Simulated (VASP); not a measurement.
Here is a VASP 6.6.1 calculation.

File INCAR:

```
SYSTEM = SiC
  ALGO = Normal
  EDIFF = 1E-8
  ENCUT = 520
  GGA = PS
  IBRION = 8
  ISIF = 2
  ISMEAR = 0
  LASPH = .True.
  LCHARG = .False.
  LREAL = .False.
  LWAVE = .False.
  NELM = 60
  NSW = 1
  PREC = Accurate
  SIGMA = 0.01
```

The input KPOINTS:

```
k-points
0
Gamma
  8 8 4
  0 0 0
```

POSCAR

```
SiC
1.0
    3.0551280656      0.0000000000      0.0000000000
   -1.5275640328      2.6458185166      0.0000000000
    0.0000000000      0.0000000000      5.0136539382
Si C
2 2
Direct
    0.3333333333      0.6666666667      0.0045932620
    0.6666666667      0.3333333333      0.5045932620
    0.3333333333      0.6666666667      0.3804067380
    0.6666666667      0.3333333333      0.8804067380
```

Potentials or basis: VASP PAW PBE potentials, release 64 (Si, C).

Run with:

```bash
$ cat potpaw_PBE.64/Si/POTCAR potpaw_PBE.64/C/POTCAR > POTCAR
$ mpirun -np 1 vasp_std > vasp.out
```

**Question.** What does it give for the highest phonon frequency at Γ, LO-TO splitting left out?

**Answer.** 847 cm⁻¹.

Phonon frequencies in cm⁻¹ (negative: imaginary):
| q point | frequencies |
| --- | --- |
| (0.000, 0.000, 0.000) | 0 0 0 252 252 601 779 780 780 810 810 847 |

Caveat: the cell stands under pressure or tension, which shifts response properties.

The PBEsol phonon run behind this took 2.9 min (wall time) on one MPI rank of Intel Xeon Platinum 8375C (Ice Lake). The host was shared, so the time is rough.
